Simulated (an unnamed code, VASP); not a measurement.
Two plane-wave programs on Li2ZnO2

Contents of INCAR:

```
PREC = Accurate
ENCUT = 600
EDIFF = 1E-6
ISMEAR = 0
SIGMA = 0.1
LREAL = False
LASPH = True
NELM = 100
ALGO = Normal
ISIF = 3
LWAVE = False
LCHARG = False
GGA = PE
IBRION = 2
NSW = 90
EDIFFG = -0.04
```

KPOINTS

```
Automatic mesh
0
Gamma
  6 6 4
```

The input POSCAR:

```
Li2ZnO2
1.0
    2.8905494044      0.0000000000      0.0000000000
    0.0000000000      2.8905494044      0.0000000000
    0.0000000000      0.0000000000      7.4307474016
Li Zn O
2 1 2
Direct
    0.5000000000      0.5000000000      0.2656077520
    0.5000000000      0.5000000000      0.7343922480
    0.0000000000      0.0000000000      0.0000000000
    0.0000000000      0.0000000000      0.5000000000
    0.5000000000      0.5000000000      0.5000000000
```

Input for the unnamed code:

```yaml
crystal:
  lattice:
    - [2.8905494044, 0.0, 0.0]
    - [0.0, 2.8905494044, 0.0]
    - [0.0, 0.0, 7.4307474016]
  atoms:
    - { symbol: Li, position: [0.5, 0.5, 0.265607752] }
    - { symbol: Li, position: [0.5, 0.5, 0.734392248] }
    - { symbol: Zn, position: [0.0, 0.0, 0.0] }
    - { symbol: O, position: [0.0, 0.0, 0.5] }
    - { symbol: O, position: [0.5, 0.5, 0.5] }
basis:
  ecutwfc: 420
kpoints:
  mp_grid: { grid: [6, 6, 4] }
hamiltonian:
  xc: pbe
scf:
  occupations: { method: gaussian, width: 0.1 }
  lower_state_search: "off"
output:
  forces: true
  stress: true
  eigenvalues: true
relax:
  adjacent_minimum: "off"
  f_tol: 0.04
  max_steps: 70
  cell: { stress_tol: 0.4 }
```

Alike in both runs: task relaxation of cell and atoms; functional PBE; k mesh 6 × 6 × 4; occupations gaussian, width 0.1 eV; no spin polarisation.

|  | VASP | unnamed code |
| --- | --- | --- |
| version | VASP 6.6.1 | unnamed code |
| potentials or method | VASP PAW PBE potentials, release 64 (Li_sv, Zn, O) | scalar-relativistic, plane waves, PAW |
| plane-wave cutoff (eV) | 600 | 420 |
| valence electrons in the cell | 30 | 30 |

```tsv
	VASP	unnamed code	unnamed code less VASP
gap on the k mesh at the Fermi level, each at its own relaxed structure (eV)	none	none	-
relaxed volume (Å³/atom)	12.99	13.00	+0.005
relaxed length of the cell vector where the two differ most in proportion (Å)	7.894	7.875	-0.0193
```

A gap of «none» marks a metal or a gap that the smearing closes.

The k mesh is coarse, so the values compare programs but aren't converged. Noted on VASP's run: the cutoff is under 1.25 times that of the potentials, so the pressure is a little rough.

Cost of the runs:

|  | unnamed code | VASP |
| --- | --- | --- |
| wall time | 7.1 s | not given |
| run on | 1 thread | 1 core |
| processor | Intel Xeon 6975P-C (Granite Rapids) | Intel Xeon Platinum 8488C (Sapphire Rapids) |
| launch command | `dft run input.yaml --threads 1 --pin off --max-ram 2560MiB --backend cpu --events-out ev --progress --plain --runs-dir out` | `mpirun -np 1 vasp_std > vasp.out` |

Each time is that of a single run on a shared host, so it is rough. The unnamed code's time covers its whole relaxation, of 6 steps. The unnamed code was a development build. These times show the scale of the cost.
